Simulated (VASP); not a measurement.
Crystal: Si2Ge3.

```xyz
5
Lattice="3.4899 0.0000 0.0000 0.0000 3.4899 0.0000 0.0000 0.0000 7.8882" Properties=species:S:1:pos:R:3 pbc="T T T"
Si    0.0000    0.0000    5.1307
Si    0.0000    0.0000    2.7576
Ge    1.7449    1.7449    1.8779
Ge    1.7449    1.7449    6.0103
Ge    0.0000    0.0000    0.0000
```

The cell was generated, and may not be a known phase.

| Quantity | Value |
| --- | --- |
| Program | VASP 6.6.1 |
| Task | relaxation of cell and atoms |
| Functional | PBE |
| Potentials or basis | VASP PAW PBE potentials, release 64 (Si, Ge_d) |
| Cutoff | 600 eV |
| k mesh | 6 × 6 × 2 |
| Occupations | gaussian, width 0.1 eV |
| Spin | no spin polarisation |

At the start: pressure -0.8 GPa; volume 19.21 Å³/atom.

Task: How do energy, volume and symmetry change on relaxing?

Result: Over 17 steps the energy falls by 4.9 meV/atom and the volume is 18.94 Å³/atom (-1.4 %); space group P4/mmm (No. 123, to 0.1 Å) before and after.

Step by step:
| step | energy change (eV) | largest force (eV/Å) | pressure (GPa) | volume (Å³) |
| --- | --- | --- | --- | --- |
| 1 | 0.0000 | 0.0593 | -0.77 | 96.07 |
| 2 | -0.0066 | 0.0756 | 0.20 | 94.79 |
| 3 | -0.0066 | 0.0834 | 0.55 | 94.37 |
| 4 | -0.0067 | 0.0803 | 0.50 | 94.53 |
| 5 | -0.0107 | 0.0765 | 0.19 | 94.81 |
| 6 | -0.0149 | 0.0898 | -0.08 | 95.19 |
| 7 | -0.0074 | 0.1641 | -0.43 | 95.95 |
| 8 | -0.0157 | 0.1120 | -0.25 | 95.35 |
| 9 | -0.0176 | 0.1287 | 0.07 | 95.01 |
| 10 | -0.0176 | 0.1285 | 0.03 | 95.04 |
| 11 | -0.0199 | 0.0941 | 0.00 | 95.00 |
| 12 | -0.0205 | 0.1751 | -0.02 | 94.96 |
| 13 | -0.0216 | 0.1584 | 0.03 | 94.93 |
| 14 | -0.0238 | 0.1128 | -0.10 | 94.84 |
| 15 | -0.0220 | 0.0835 | -0.04 | 94.66 |
| 16 | -0.0242 | 0.0878 | -0.07 | 94.79 |
| 17 | -0.0246 | 0.0382 | 0.13 | 94.72 |

Final structure:
```
Si Ge
1.0
     3.41868    0.00000    0.00000
     0.00000    3.41868    0.00000
     0.00000    0.00000    8.10437
Si Ge
2 3
Cartesian
  0.0000 0.0000 5.2410
  0.0000 0.0000 2.8634
  1.7093 1.7093 1.8720
  1.7093 1.7093 6.2323
  0.0000 0.0000 0.0000
```

Caveat: the k points lie up to 0.39 Å⁻¹ apart in the final cell, too coarse for converged energies and pressures of a metal.

The PBE cell relaxation behind this (5 atoms in its input) took 23 min of wall time on one MPI rank of AMD EPYC 7571. Launch command: `mpirun -np 1 vasp_std > vasp.out`. The host was shared with other jobs.
